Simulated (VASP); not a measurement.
# Ta (Im-3m) in VASP: a series of runs

The runs below take Ta through single point, relaxation of cell and atoms, with r2SCAN.

Everything below comes from runs of VASP 6.6.1. Logs are shortened: lines on timing, memory, paths and dates and some standing lists are left out, and cuts for length are marked.

### 1 The cell of the first run

It takes space group Im-3m (No. 229, cubic). Conventional cell: a = 3.292 Å, b = 3.292 Å, c = 3.292 Å, α = 90.00°, β = 90.00°, γ = 90.00°. Ta (site symmetry m-3m) has 14 Ta at 2.85 to 3.29 Å within 3.8 Å.

### 2 Single point, r2SCAN

Input file POSCAR:

```
Ta
1.0
   -1.6457821189      1.6457821189      1.6457821189
    1.6457821189     -1.6457821189      1.6457821189
    1.6457821189      1.6457821189     -1.6457821189
Ta
1
Direct
    0.0000000000      0.0000000000      0.0000000000
```

Input file INCAR.step1:

```
SYSTEM = Ta
PREC = Accurate ; ENCUT = 520
ISMEAR = 0 ; SIGMA = 0.1
LREAL = .False. ; LASPH = .True.
NELM = 80 ; NBANDS = 12
GGA = PE ; ALGO = Normal
EDIFF = 1E-4 ; LWAVE = .True.
LCHARG = .False.
```

Input file INCAR.step2:

```
SYSTEM = Ta
PREC = Accurate ; ENCUT = 520
EDIFF = 1E-7 ; ISMEAR = 0
SIGMA = 0.1 ; LREAL = .False.
LASPH = .True. ; NELM = 80
ALGO = Normal ; ISIF = 2
LWAVE = .False. ; LCHARG = .False.
METAGGA = R2SCAN ; LMIXTAU = .True.
NBANDS = 12 ; ISTART = 1
```

Input file KPOINTS:

```
Automatic mesh
0
Gamma
  8 8 8
  0 0 0
```

Potentials or basis: VASP PAW PBE potentials, release 64 (Ta_pv).

On the command line:

```sh
> cat potpaw_PBE.64/Ta_pv/POTCAR > POTCAR
> cp INCAR.step1 INCAR
> mpirun -np 1 vasp_std > vasp.out
> cp INCAR.step2 INCAR
> mpirun -np 1 vasp_std > vasp.out
```

OUTCAR:

```text
SYSTEM = Ta
   PREC = Accurate
   ENCUT = 520
   EDIFF = 1E-7
   ISMEAR = 0
   LREAL = .False.
   LASPH = .True.
   NELM = 80
   ISIF = 2
   METAGGA = R2SCAN
   ISTART = 1

 ion  position               nearest neighbor table
   1  0.000  0.000  0.000-

  LATTYP: Found a body centered cubic cell.
 ALAT       =     3.2915642378

  Lattice vectors:

 A1 = (  -1.6457821189,   1.6457821189,   1.6457821189)
 A2 = (   1.6457821189,  -1.6457821189,   1.6457821189)
 A3 = (   1.6457821189,   1.6457821189,  -1.6457821189)

Analysis of symmetry for initial positions (statically):
=====================================================================
 Subroutine PRICEL returns:
 Original cell was already a primitive cell.

 Routine SETGRP: Setting up the symmetry group for a
 body centered cubic supercell.

 Subroutine GETGRP returns: Found 48 space group operations
 (whereof 48 operations were pure point group operations)
 out of a pool of 48 trial point group operations.

The static configuration has the point symmetry O_h .

Analysis of symmetry for dynamics (positions and initial velocities):
=====================================================================
 Subroutine PRICEL returns:
 Original cell was already a primitive cell.

 Routine SETGRP: Setting up the symmetry group for a
 body centered cubic supercell.

 Subroutine GETGRP returns: Found 48 space group operations
 (whereof 48 operations were pure point group operations)
 out of a pool of 48 trial point group operations.

The dynamic configuration has the point symmetry O_h .

 Subroutine INISYM returns: Found 48 space group operations
 (whereof 48 operations are pure point group operations),
 and found     1 'primitive' translations

----------------------------------------------------------------------------------------

                                     Primitive cell

  volume of cell :      17.8311

  direct lattice vectors                    reciprocal lattice vectors
    -1.645782119  1.645782119  1.645782119     0.000000000  0.303806922  0.303806922
     1.645782119 -1.645782119  1.645782119     0.303806922  0.000000000  0.303806922
     1.645782119  1.645782119 -1.645782119     0.303806922  0.303806922  0.000000000

  length of vectors
     2.850578248  2.850578248  2.850578248     0.429647870  0.429647870  0.429647870

  position of ions in fractional coordinates (direct lattice)
     0.000000000  0.000000000  0.000000000

  ion indices of the primitive-cell ions
   primitive index   ion index
                 1           1

----------------------------------------------------------------------------------------

 KPOINTS: Automatic mesh

Automatic generation of k-mesh.
 Grid dimensions read from file:
 generate k-points for:    8    8    8

 Generating k-lattice:

  Cartesian coordinates                     Fractional coordinates (reciprocal lattice)
     0.000000000  0.037975865  0.037975865     0.125000000  0.000000000  0.000000000
     0.037975865  0.000000000  0.037975865     0.000000000  0.125000000  0.000000000
     0.037975865  0.037975865  0.000000000     0.000000000  0.000000000  0.125000000

  Length of vectors
     0.053705984  0.053705984  0.053705984

  Shift w.r.t. Gamma in fractional coordinates (k-lattice)
     0.000000000  0.000000000  0.000000000

 Subroutine IBZKPT returns following result:
 ===========================================

 Found     29 irreducible k-points:

 Following reciprocal coordinates:
            Coordinates               Weight
  0.000000  0.000000  0.000000      1.000000
  0.125000  0.000000  0.000000     12.000000
  0.250000  0.000000  0.000000     12.000000
  0.375000  0.000000  0.000000     12.000000
  0.500000  0.000000  0.000000      6.000000
  0.125000  0.125000  0.000000     24.000000
[... 16 lines left out ...]
 -0.250000  0.250000  0.250000      6.000000
 -0.375000  0.375000  0.250000     24.000000
 [... further k-points ...]
   k-points           NKPTS =     29   k-points in BZ     NKDIM =     29   number of bands    NBANDS=     12
   number of dos      NEDOS =    301   number of ions     NIONS =      1
   total plane-waves  NPLWV =  13824
   dimension x,y,z NGX =    24 NGY =   24 NGZ =   24
   dimension x,y,z NGXF=    48 NGYF=   48 NGZF=   48
   ions per type =               1
   NGX,Y,Z   is equivalent  to a cutoff of  14.00, 14.00, 14.00 a.u.
   NGXF,Y,Z  is equivalent  to a cutoff of  27.99, 27.99, 27.99 a.u.
 SYSTEM =  Ta
   PREC   = accura    normal or accurate (medium, high low for compatibility)
   ISTART =      1    job   : 0-new  1-cont  2-samecut
   ICHARG =      0    charge: 1-file 2-atom 10-const
   ISPIN  =      1    spin polarized calculation?
   LNONCOLLINEAR =      F non collinear calculations
   LSORBIT =      F    spin-orbit coupling
   LASPH  =      T    aspherical Exc in radial PAW
   ENCUT  =  520.0 eV  38.22 Ry    6.18 a.u.   5.30  5.30  5.30*2*pi/ulx,y,z
   NELM   =     80;   NELMIN=  2; NELMDL=  0     # of ELM steps
   EDIFF  = 0.1E-06   stopping-criterion for ELM
   LREAL  =      F    real-space projection
   EDIFFG = 0.1E-05   stopping-criterion for IOM
   NSW    =      0    number of steps for IOM
   IBRION =     -1    ionic relax: 0-MD 1-quasi-New 2-CG
   NFREE  =      0    steps in history (QN), initial steepest desc. (CG)
   ISIF   =      2    stress and relaxation
   ISYM   =      2    0-nonsym 1-usesym 2-fastsym
   POTIM  = 0.5000    time-step for ionic-motion
   TEBEG  =    0.0;   TEEND  =   0.0 temperature during run
   PSTRESS=    0.0 pullay stress
   NELECT =      11.0000    total number of electrons
   NUPDOWN=      -1.0000    fix difference up-down
   EMIN   =  10.00;   EMAX   =-10.00  energy-range for DOS
   EFERMI =   0.00;   METHOD = LEGACY
   ISMEAR =     0;   SIGMA  =   0.10  broadening in eV -4-tet -1-fermi 0-gaus
   EFERMI_NEDOS =   21; number of points for ismear=-14 and -15
   IALGO  =     38    algorithm
   IMIX   =      4    mixing-type and parameters
     AMIX     =   0.40;   BMIX     =  1.00
     AMIX_MAG =   1.60;   BMIX_MAG =  1.00
  volume/ion in A,a.u.               =      17.83       120.33
  Fermi-wavevector in a.u.,A,eV,Ry     =   1.393628  2.633574 26.425205  1.942198
  Thomas-Fermi vector in A             =   2.517255
   LORBIT       =      0    0 simple, 1 ext, 2 COOP (PROOUT), +10 PAW based schemes
   METAGGA = R2SCAN    functional components
   LHFCALC =     F    Hartree Fock is set to
   AEXX    =    0.0000 exact exchange contribution
   IVDW    =     0    specifies the selected vdW correction
   LEPSILON=     F    determine dielectric tensor
   LRPA    =     F    only Hartree local field effects (RPA)
 non-spin polarized calculation
 Gauss-broadening in eV      SIGMA  =   0.10
  energy-cutoff  :      520.00
  volume of cell :       17.83
 maximum number of plane-waves:       490
 NGX is ok and might be reduce to    24
   NGX = 11   NGY = 11   NGZ = 11

 number of electron      11.0000002 magnetization

 Free energy of the ion-electron system (eV)
  ---------------------------------------------------
  ext. energy  EPLUGINS =         0.00000000
  ---------------------------------------------------
  free energy    TOTEN  =       -48.59565635 eV

  energy without entropy =      -48.59144270  energy(sigma->0) =      -48.59354953

 E-fermi :   5.4370     XC(G=0): -13.8245

 val. band max:        5.3362295246   @ k =   0.2500   0.0000   0.0000
 cond. band min:       5.4713190774   @ k =   0.5000   0.5000   0.1250
 fundamental gap:      0.1350895528
 Fermi energy:         5.4369754900

 k-point     1 :       0.0000    0.0000    0.0000
  band No.  band energies     occupation
      1     -28.7371      2.00000
      2     -28.7371      2.00000
      3     -28.7371      2.00000
      4      -2.9618      2.00000
      5       6.2610      0.00000
      6       6.2610      0.00000
      7       6.2610      0.00000
      8       9.7885      0.00000
      9       9.7885      0.00000
     10      17.6544      0.00000
     11      21.2326      0.00000
     12      21.2326      0.00000

 k-point     2 :       0.1250    0.0000    0.0000
  band No.  band energies     occupation
      1     -28.9400      2.00000
      2     -28.7989      2.00000
      3     -28.7384      2.00000
      4      -2.2461      2.00000
      5       5.8073      0.00000
      6       6.0572      0.00000
      7       6.9728      0.00000
      8       9.2098      0.00000
      9       9.7966      0.00000
     10      17.6543      0.00000
     11      21.7890      0.00000
     12      22.4917      0.00000

 k-point     3 :       0.2500    0.0000    0.0000
  band No.  band energies     occupation
      1     -29.4063      2.00000
      2     -28.9452      2.00000
      3     -28.7415      2.00000
      4      -0.5343      2.00000
      5       4.8775      2.00000
      6       5.3362      1.84577
      7       8.9865      0.00000
      8       9.1442      0.00000
      9       9.9723      0.00000
     10      17.6541      0.00000
     11      21.4089      0.00000
     12      23.0959      0.00000

 k-point     4 :       0.3750    0.0000    0.0000
  band No.  band energies     occupation
      1     -29.8436      2.00000
      2     -29.0878      2.00000
      3     -28.7448      2.00000
      4       0.6752      2.00000
      5       4.1048      2.00000
      6       5.7540      0.00001
      7       9.6583      0.00000
      8      10.4277      0.00000
      9      11.8136      0.00000
     10      17.6521      0.00000
     11      19.1109      0.00000
     12      19.6859      0.00000

 k-point     5 :       0.5000    0.0000    0.0000
  band No.  band energies     occupation
      1     -30.0173      2.00000
      2     -29.1458      2.00000
      3     -28.7462      2.00000
      4       0.8045      2.00000
      5       3.8175      2.00000
      6       6.9307      0.00000
      7       9.6689      0.00000
      8      10.7478      0.00000
      9      13.6207      0.00000
     10      17.6356      0.00000
     11      17.9848      0.00000
     12      17.9884      0.00000
[... 228 lines left out ...]
      1     -29.6631      2.00000
      2     -29.6631      2.00000
      3     -28.9845      2.00000
      4       3.6016      2.00000
      5       3.6016      2.00000
      6       3.8703      2.00000
      7      10.1722      0.00000
      8      10.1722      0.00000
      9      15.6567      0.00000
     10      17.6575      0.00000
     11      18.0136      0.00000
     12      18.0136      0.00000

 k-point    22 :       0.2500    0.2500    0.2500
  band No.  band energies     occupation
      1     -29.3840      2.00000
      2     -29.3840      2.00000
      3     -29.3840      2.00000
      4       4.0662      2.00000
      5       4.0662      2.00000
      6       4.0662      2.00000
      7      10.9320      0.00000
      8      10.9320      0.00000
      9      13.3090      0.00000
     10      17.6565      0.00000
     11      18.9011      0.00000
     12      18.9011      0.00000

 k-point    23 :      -0.2500    0.2500    0.2500
  band No.  band energies     occupation
      1     -29.4327      2.00000
      2     -29.1716      2.00000
      3     -29.1716      2.00000
      4       1.4629      2.00000
      5       4.4728      2.00000
      6       6.7663      0.00000
      7       6.7663      0.00000
      8       8.8478      0.00000
      9      10.8981      0.00000
     10      17.6538      0.00000
     11      20.9782      0.00000
     12      25.8010      0.00000

 k-point    24 :      -0.3750    0.3750    0.2500
  band No.  band energies     occupation
      1     -29.6918      2.00000
      2     -29.3262      2.00000
      3     -29.2115      2.00000
      4       2.4104      2.00000
      5       3.3382      2.00000
      6       6.7772      0.00000
      7       7.5224      0.00000
      8      11.1673      0.00000
      9      11.3784      0.00000
     10      17.6535      0.00000
     11      20.2495      0.00000
     12      22.5948      0.00000

 [... further k-points ...]
[... 5 lines left out ...]
  --------------------------------------------------------------------------------------
  -------------------------------------------------------------------------------------
  Total        0.0669677      0.0669677      0.0669677     -0.0000000     -0.0000000     -0.0000000
  in kB        6.0172601      6.0172601      6.0172601     -0.0000000     -0.0000000     -0.0000000
  external PRESSURE =       6.0172601 kB  Pullay stress =       0.0000000 kB

 VOLUME and BASIS-vectors are now :
 -----------------------------------------------------------------------------
  energy-cutoff  :      520.00
  volume of cell :       17.83
      direct lattice vectors                 reciprocal lattice vectors
    -1.645782119  1.645782119  1.645782119     0.000000000  0.303806922  0.303806922
     1.645782119 -1.645782119  1.645782119     0.303806922  0.000000000  0.303806922
     1.645782119  1.645782119 -1.645782119     0.303806922  0.303806922  0.000000000

 POSITION                                       TOTAL-FORCE (eV/Angst)
 -----------------------------------------------------------------------------------
      0.00000      0.00000      0.00000        -0.000000     -0.000000     -0.000000
 -----------------------------------------------------------------------------------
    total drift:                                0.000000      0.000000     -0.000000

  FREE ENERGIE OF THE ION-ELECTRON SYSTEM (eV)
  ---------------------------------------------------
  free  energy   TOTEN  =       -48.5956563545 eV

  energy  without entropy=      -48.5914426994  energy(sigma->0) =      -48.59354953
```

Run time: 20 s. Hardware: 1 thread of Intel Xeon Platinum 8559C (Emerald Rapids), shared host; peak memory 0.14 GiB.

Results:

```
Free energy : -48.5957 eV
Pressure    : 0.6 GPa
```

Levels at points of the mesh, in eV from the Fermi level:
```
           k point  band 3  band 4  band 5  band 6  band 7  band 8
(0.00, 0.00, 0.00)  -34.17   -8.40    0.82    0.82    0.82    4.35
(0.50, 0.00, 0.00)  -34.18   -4.63   -1.62    1.49    4.23    5.31
(0.50, 0.50, 0.50)  -35.06   -4.03   -4.03    7.19    7.19    7.19
```

Caveat: the PAW data sets were made with another functional, which shifts forces and pressure a little; spin-orbit coupling is left out, which moves the levels of the heavy elements.

### 3 Single point, r2SCAN

This run uses another cell than the first one, of 19.45 Å³/atom, 1.091 times its volume.

Input file POSCAR:

```
Ta
1.0
   -1.6941160264      1.6941160264      1.6941160264
    1.6941160264     -1.6941160264      1.6941160264
    1.6941160264      1.6941160264     -1.6941160264
Ta
1
Direct
    0.0000000000      0.0000000000      0.0000000000
```

Input file INCAR.step1:

```
SYSTEM = Ta
PREC = Accurate
ENCUT = 520
ISMEAR = 0
SIGMA = 0.1
LREAL = .FALSE.
LASPH = .TRUE.
NELM = 100
NBANDS = 12
GGA = PE
ALGO = Normal
EDIFF = 1E-4
LWAVE = .TRUE.
LCHARG = .FALSE.
```

Input file INCAR.step2:

```
SYSTEM = Ta
PREC = Accurate
ENCUT = 520
EDIFF = 1E-6
ISMEAR = 0
SIGMA = 0.1
LREAL = .FALSE.
LASPH = .TRUE.
NELM = 100
ALGO = Normal
ISIF = 2
LWAVE = .FALSE.
LCHARG = .FALSE.
METAGGA = R2SCAN
LMIXTAU = .TRUE.
NBANDS = 12
ISTART = 1
```

Input file KPOINTS:

```
Automatic mesh
0
G
  8 8 8
  0 0 0
```

Potentials or basis: VASP PAW PBE potentials, release 64 (Ta_pv).

On the command line:

```sh
> cat potpaw_PBE.64/Ta_pv/POTCAR > POTCAR
> cp INCAR.step1 INCAR
> mpirun -np 1 vasp_std > vasp.out
> cp INCAR.step2 INCAR
> mpirun -np 1 vasp_std > vasp.out
```

It took 22 s on 1 thread of Intel Xeon Platinum 8559C (Emerald Rapids), shared host; peak memory 0.14 GiB.

Results (log left out):

```
Free energy : -48.5212 eV
Pressure    : -14.1 GPa
```

Levels at points of the mesh, in eV from the Fermi level:
| k point | band 3 | band 4 | band 5 | band 6 | band 7 | band 8 |
| --- | --- | --- | --- | --- | --- | --- |
| (0.00, 0.00, 0.00) | -34.55 | -8.08 | 0.80 | 0.80 | 0.80 | 4.02 |
| (0.50, 0.00, 0.00) | -34.56 | -4.26 | -1.39 | 1.09 | 3.85 | 4.83 |
| (0.50, 0.50, 0.50) | -35.23 | -3.53 | -3.53 | 6.47 | 6.47 | 6.47 |

Caveat: the PAW data sets were made with another functional, which shifts forces and pressure a little; spin-orbit coupling is left out, which moves the levels of the heavy elements.

### 4 Relaxation of cell and atoms, r2SCAN

This run uses another cell than the first one, of 19.45 Å³/atom, 1.091 times its volume.

POSCAR is that of step 3.

Input file INCAR.step1:

```
  ALGO = Normal
  EDIFF = 1E-4
  ENCUT = 600
  GGA = PE
  ISMEAR = 0
  LASPH = T
  LCHARG = F
  LREAL = F
  LWAVE = T
  NELM = 100
  PREC = Accurate
  SIGMA = 0.1
```

Input file INCAR.step2:

```
  ALGO = Normal
  EDIFF = 1E-6
  EDIFFG = -0.05
  ENCUT = 600
  IBRION = 2
  ISIF = 3
  ISMEAR = 0
  ISTART = 1
  LASPH = T
  LCHARG = F
  LMIXTAU = T
  LREAL = F
  LWAVE = F
  METAGGA = R2SCAN
  NELM = 100
  NSW = 80
  PREC = Accurate
  SIGMA = 0.1
```

Input file KPOINTS:

```
k-points
0
Gamma
  8 8 8
```

On the command line:

```sh
> cat potpaw_PBE.64/Ta_pv/POTCAR > POTCAR
> cp INCAR.step1 INCAR
> mpirun -np 1 vasp_std > vasp.out
> cp INCAR.step2 INCAR
> mpirun -np 1 vasp_std > vasp.out
```

Run time: 66 s. Hardware: 1 thread of Intel Xeon Platinum 8559C (Emerald Rapids), shared host; peak memory 0.15 GiB.

It converged, with:

```
Free energy                            : -48.5964 eV
Relaxed volume                         : 17.90 Å³/atom
Relaxed cell                           : a = 2.855 Å, b = 2.855 Å, c = 2.855 Å, α = 109.47°, β = 109.47°, γ = 109.47°
Space group after relaxing (to 0.05 Å) : Im-3m (No. 229)
Energy gained by relaxing              : 75.0 meV/atom
Ionic steps                            : 4
Pressure after relaxing                : -0.3 GPa
```

Step by step:
```csv
step,energy change (eV),largest force (eV/Å),pressure (GPa),volume (Å³)
1,0.0000,0.0000,-14.14,19.45
2,0.3388,0.0000,53.71,15.00
3,-0.0746,0.0000,-1.20,17.99
4,-0.0750,0.0000,-0.27,17.90
```

Final structure:
```yaml
crystal:
  lattice:
    - [-1.64805, 1.64805, 1.64805]
    - [1.64805, -1.64805, 1.64805]
    - [1.64805, 1.64805, -1.64805]
  atoms:
    - { symbol: Ta, position: [0.00000, 0.00000, 0.00000] }
```

Levels at points of the mesh, in eV from the Fermi level:
```csv
k point,band 3,band 4,band 5,band 6,band 7,band 8
"(0.00, 0.00, 0.00)",-34.19,-8.38,0.82,0.82,0.82,4.34
"(0.50, 0.00, 0.00)",-34.20,-4.61,-1.61,1.47,4.21,5.29
"(0.50, 0.50, 0.50)",-35.07,-4.01,-4.01,7.16,7.16,7.16
```

Caveat: the PAW data sets were made with another functional, which shifts forces and pressure a little; spin-orbit coupling is left out, which moves the levels of the heavy elements.

### 5 Summary

```tsv
task	cell	cutoff (eV)	gap on the mesh (eV)	pressure (GPa)
single point	a = 2.851 Å, angles 109.5°, 1 atom	520	none	0.6
single point	a = 2.934 Å, angles 109.5°, 1 atom	520	none	-14.1
relaxation of cell and atoms	relaxed from a = 2.934 Å, angles 109.5°, 1 atom	600	none	-0.3
```

Alike in all rows: level r2SCAN; potentials or basis VASP PAW PBE potentials, release 64 (Ta_pv); no spin polarisation; k mesh 8 × 8 × 8; smearing gaussian 0.1 eV.

Caveats: the PAW data sets were made with another functional, which shifts forces and pressure a little; spin-orbit coupling is left out, which moves the levels of the heavy elements.

Absolute energies hang on the potentials; compare differences alone.
